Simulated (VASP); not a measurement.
The system is BeS.

```
Be S
1.0
     0.00000    2.33158    2.33158
     2.33158    0.00000    2.33158
     2.33158    2.33158    0.00000
Be S
1 1
Direct
  0.00000 0.00000 0.00000
  0.25000 0.25000 0.25000
```

This cell differs from its parent crystal: strain -4.2%.

Program: VASP 6.6.1. Alike in all runs: task single point; potentials or basis VASP PAW PBE potentials, release 64 (Be, S); no spin polarisation; cell as given; cutoff (eV) 520.

Order these runs on this cell by their band gap on the k mesh, lowest first.
A. level PBE; k mesh 10 × 10 × 10; smearing fermi-dirac 0.02 eV
B. level HSE06; k mesh 6 × 6 × 6; smearing gaussian 0.01 eV; grid for exact exchange (PRECFOCK) Normal; share of exact exchange 0.25; screening parameter 0.2079 1/Å
C. level r2SCAN; k mesh 10 × 10 × 10; smearing gaussian 0.01 eV

A (2.81 eV), C (3.27 eV), B (3.74 eV).

A k mesh can miss the band edges.

Wall time of the runs with 2 atoms in the input: PBE single point, 21 s; r2SCAN single point, 87 s; HSE06 single point, 12 min. They ran on one MPI rank of Intel Xeon Platinum 8488C (Sapphire Rapids). Each time covers all that its run computed. The hosts were shared, so the times are rough.
